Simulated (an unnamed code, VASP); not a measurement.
# Two plane-wave programs on Ir

INCAR

```
SYSTEM = Ir
PREC = Accurate
ENCUT = 500
EDIFF = 1E-6
ISMEAR = 0
SIGMA = 0.1
LREAL = .False.
LASPH = .True.
NELM = 120
ALGO = Normal
ISIF = 2
LWAVE = .False.
LCHARG = .True.
LELF = .True.
LVHAR = .True.
NBANDS = 10
GGA_COMPAT = .False.
```

Contents of KPOINTS:

```
Automatic mesh
0
Gamma
  8 8 8
  0 0 0
```

The input POSCAR:

```
Ir
1.0
   -1.5254903019      1.5254903019      1.5254903019
    1.5254903019     -1.5254903019      1.5254903019
    1.5254903019      1.5254903019     -1.5254903019
Ir
1
Direct
    0.0000000000      0.0000000000      0.0000000000
```

Input for the unnamed code:

```yaml
crystal:
  lattice:
    - [-1.5254903019, 1.5254903019, 1.5254903019]
    - [1.5254903019, -1.5254903019, 1.5254903019]
    - [1.5254903019, 1.5254903019, -1.5254903019]
  atoms:
    - { symbol: Ir, position: [0.0, 0.0, 0.0] }
basis:
  ecutwfc: 420
kpoints:
  mp_grid: { grid: [8, 8, 8] }
hamiltonian:
  xc: lda
  pseudopotentials: { kind: paw, paw: { folder: soft_1 } }
scf:
  occupations: { method: gaussian, width: 0.1 }
output:
  forces: true
  stress: true
  eigenvalues: true
```

Alike in both runs: task single point; functional LDA; k mesh 8 × 8 × 8; occupations gaussian, width 0.1 eV; no spin polarisation.

|  | VASP | unnamed code |
| --- | --- | --- |
| version | VASP 6.6.1 | unnamed code |
| potentials or method | VASP PAW LDA potentials, release 64 (Ir), cutoff 500 eV | scalar-relativistic, plane waves, PAW |
| valence electrons in the cell | 9 | 17 |

|  | VASP | unnamed code | unnamed code less VASP |
| --- | --- | --- | --- |
| gap on the k mesh at the Fermi level (eV) | none | none | - |
| pressure (GPa) | 5.7 | 3.3 | -2.36 |

LDA's correlation is that of Perdew and Zunger in VASP and of Perdew and Wang (1992) in the unnamed code. A gap of «none» marks a metal or a gap that the smearing closes. VASP's potentials hold 9 valence electrons a cell and the unnamed code's 17, so a difference there can come from the potentials and not from the codes.

The k mesh is coarse, so the values compare programs but aren't converged. Spin-orbit coupling is off throughout.

Run times:

|  | unnamed code | VASP |
| --- | --- | --- |
| wall time | 1.3 s | not given |
| run on | 2 threads | 1 core |
| processor | Intel Xeon at 2.6 GHz (Ice Lake) | AMD EPYC 9R45 (Zen 5) |
| launch command | `dft run input.yaml --threads 2 --pin off --max-ram 6144MiB --backend cpu --events-out ev --progress --plain --runs-dir out` | `mpirun -np 1 vasp_std > vasp.out` |

Each time is that of a single run on a shared host, so it is rough. A time includes anything else that the run computed. The unnamed code was a development build. These times show the scale of the cost.
